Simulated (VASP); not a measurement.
## Si2P3: single point with PBE

The system is Si2P3.

```
CELL_PARAMETERS angstrom
3.53878 0.00000 0.00000
-1.76939 3.06468 0.00000
0.00000 0.00000 20.03261
ATOMIC_POSITIONS crystal
Si 0.66667 0.33333 0.85877
Si 0.33333 0.66667 0.14123
Si 0.33333 0.66667 0.02398
Si 0.66667 0.33333 0.97602
P 0.66667 0.33333 0.63657
P 0.33333 0.66667 0.57827
P 0.33333 0.66667 0.36343
P 0.66667 0.33333 0.42173
P 0.00000 0.00000 0.80843
P 0.00000 0.00000 0.19157
```

```
Program                : VASP 6.6.1
Task                   : single point
Functional             : PBE
Potentials or basis    : VASP PAW PBE potentials, release 64 (Si, P)
Cutoff                 : 500 eV
k mesh                 : 5 × 5 × 1
Occupations            : gaussian, width 0.2 eV
Spin                   : no spin polarisation
Dipole correction      : no
Further INCAR settings : ALGO = Normal; EDIFF = 1e-06; NBANDS = 34
```

- Pressure: -0.1 GPa
- Largest force: 0.070 eV/Å
- Band gap on the k mesh: 0.19 eV (least direct gap 0.65 eV)

Forces in eV/Å, atoms in the order of the input:
```
Si   0.000  0.000 -0.041
Si   0.000  0.000  0.041
Si   0.000  0.000  0.005
Si   0.000  0.000 -0.005
P    0.000  0.000  0.028
P    0.000  0.000 -0.023
P    0.000  0.000 -0.028
P    0.000  0.000  0.023
P    0.000  0.000  0.070
P    0.000  0.000 -0.070
```

Stress tensor (GPa, compression positive):
```
-0.22  0.00  0.00
 0.00 -0.22  0.00
 0.00  0.00  0.03
```

Levels at points of the mesh, in eV from the valence-band top:
| k point | band 19 | band 20 | band 21 | band 22 | band 23 | band 24 | band 25 | band 26 | band 27 | band 28 |
| --- | --- | --- | --- | --- | --- | --- | --- | --- | --- | --- |
| (0.00, 0.00, 0.00) | -1.69 | -0.72 | -0.09 | -0.09 | 0.00 | 0.65 | 0.91 | 1.91 | 1.91 | 1.94 |

Wall time 2.4 min on 1 thread of Intel Xeon 8481C (shared host), peak memory 0.33 GiB.

Caveat: this functional lacks dispersion, which binds layers or chains, so the pressure and a relaxed spacing across them are unreliable. A k mesh can miss the band edges.
